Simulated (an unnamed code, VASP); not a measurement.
One calculation of LiCl, two programs

The input INCAR:

```
SYSTEM = LiCl
ALGO = Normal
EDIFF = 1E-6
ENCUT = 750
GGA = PE
GGA_COMPAT = .FALSE.
ISIF = 2
ISMEAR = 1
LASPH = .TRUE.
LCHARG = .FALSE.
LREAL = .FALSE.
LWAVE = .FALSE.
NBANDS = 12
NELM = 120
PREC = Accurate
SIGMA = 0.5
```

File KPOINTS:

```
k-points
0
G
  6 6 6
  0 0 0
```

The input POSCAR:

```
LiCl
1.0
    0.0000000000      2.5560252063      2.5560252063
    2.5560252063      0.0000000000      2.5560252063
    2.5560252063      2.5560252063      0.0000000000
Li Cl
1 1
Direct
    0.0000000000      0.0000000000      0.0000000000
    0.5000000000      0.5000000000      0.5000000000
```

Input for the unnamed code:

```yaml
crystal:
  lattice:
    - [0.0, 2.5560252063, 2.5560252063]
    - [2.5560252063, 0.0, 2.5560252063]
    - [2.5560252063, 2.5560252063, 0.0]
  atoms:
    - { symbol: Li, position: [0.0, 0.0, 0.0] }
    - { symbol: Cl, position: [0.5, 0.5, 0.5] }
kpoints:
  mp_grid: { grid: [6, 6, 6] }
hamiltonian:
  xc: pbe
scf:
  occupations: { method: cold, width: 0.5 }
  n_extra_bands: 4
output:
  forces: true
  stress: true
  eigenvalues: true
```

Alike in both runs: task single point; functional PBE; k mesh 6 × 6 × 6; no spin polarisation.

```csv
,VASP,unnamed code
version,VASP 6.6.1,unnamed code
potentials or method,"VASP PAW PBE potentials, release 64 (Li_sv, Cl)",plane waves
plane-wave cutoff (eV),750,420
occupations,"methfessel-paxton of order 1, width 0.5 eV","cold, width 0.5 eV"
valence electrons in the cell,10,10
```

The unnamed code gave:

| Property | Result |
| --- | --- |
| gap on the k mesh at the Fermi level (eV) | 6.39 |
| pressure (GPa) | 0.8 |

Question: Estimate VASP's values.

Answer: gap on the k mesh at the Fermi level (eV): 6.40; pressure (GPa): 0.5.

Cost of the runs:

- unnamed code: 0.37 s of wall time on 4 threads of an Arm Neoverse N1, started by `dft run input.yaml --threads 4 --pin off --max-ram 3686MiB --backend cpu --events-out ev --progress --plain --runs-dir out`.

Each time is that of a single run on a shared host, so it is rough. A time includes anything else that the run computed. The unnamed code was a development build. These times show the scale of the cost.
